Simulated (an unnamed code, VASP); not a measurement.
## Si4PI: VASP beside the unnamed code

INCAR

```
SYSTEM = Si4PI
ALGO = Normal
EDIFF = 1E-6
EDIFFG = -0.04
ENCUT = 600
GGA = PE
IBRION = 2
ISIF = 3
ISMEAR = 0
LASPH = .True.
LCHARG = .False.
LREAL = .False.
LWAVE = .False.
NELM = 80
NSW = 90
PREC = Accurate
SIGMA = 0.1
```

File KPOINTS:

```
k-points
0
Gamma
  4 4 4
  0 0 0
```

File POSCAR:

```
Si4PI
1.0
    4.7318612600      0.0000000000      0.0000000000
    0.0000000000      4.7318612600      0.0000000000
    0.0000000000      0.0000000000      6.7526042400
Si P I
4 1 1
Direct
    0.5000000000      0.0000000000      0.7628759100
    0.0000000000      0.5000000000      0.2371240900
    0.5000000000      0.0000000000      0.2371240900
    0.0000000000      0.5000000000      0.7628759100
    0.0000000000      0.0000000000      0.0000000000
    0.5000000000      0.5000000000      0.5000000000
```

Input for the unnamed code:

```yaml
crystal:
  lattice:
    - [4.73186126, 0.0, 0.0]
    - [0.0, 4.73186126, 0.0]
    - [0.0, 0.0, 6.75260424]
  atoms:
    - { symbol: Si, position: [0.5, 0.0, 0.76287591] }
    - { symbol: Si, position: [0.0, 0.5, 0.23712409] }
    - { symbol: Si, position: [0.5, 0.0, 0.23712409] }
    - { symbol: Si, position: [0.0, 0.5, 0.76287591] }
    - { symbol: P, position: [0.0, 0.0, 0.0] }
    - { symbol: I, position: [0.5, 0.5, 0.5] }
basis:
  ecutwfc: 420
kpoints:
  mp_grid: { grid: [4, 4, 4] }
hamiltonian:
  xc: pbe
scf:
  occupations: { method: gaussian, width: 0.1 }
  lower_state_search: "off"
output:
  forces: true
  stress: true
  eigenvalues: true
relax:
  adjacent_minimum: "off"
  f_tol: 0.04
  max_steps: 70
  cell: { stress_tol: 0.4 }
```

Change from the starting cell: species swapped into the Na4TeSe type (P4/mmm, No. 123).

Alike in both runs: task relaxation of cell and atoms; functional PBE; k mesh 4 × 4 × 4; occupations gaussian, width 0.1 eV; no spin polarisation.

|  | VASP | unnamed code |
| --- | --- | --- |
| version | VASP 6.6.1 | unnamed code |
| potentials or method | VASP PAW PBE potentials, release 64 (Si, P, I) | scalar-relativistic, plane waves, PAW |
| plane-wave cutoff (eV) | 600 | 420 |
| valence electrons in the cell | 28 | 38 |

|  | VASP | unnamed code | unnamed code less VASP |
| --- | --- | --- | --- |
| gap on the k mesh at the Fermi level, each at its own relaxed structure (eV) | none | none | - |
| relaxed volume (Å³/atom) | 21.09 | 21.11 | +0.022 |
| relaxed length of the cell vector where the two differ most in proportion (Å) | 9.956 | 9.966 | +0.0102 |

A gap of «none» marks a metal or a gap that the smearing closes. VASP's potentials hold 28 valence electrons a cell and the unnamed code's 38, so a difference there can come from the potentials and not from the codes.

Neither program's run includes spin-orbit coupling. Noted on VASP's run: the volume moved by over 15 %.

Time and hardware:

- unnamed code: 200 s of wall time on 1 thread of an Arm Neoverse N1, started by `dft run input.yaml --threads 1 --pin off --max-ram 2560MiB --backend cpu --events-out ev --progress --plain --runs-dir out`.

Each time is that of a single run on a shared host, so it is rough. The unnamed code's time covers its whole relaxation, of 20 steps. The unnamed code was a development build.
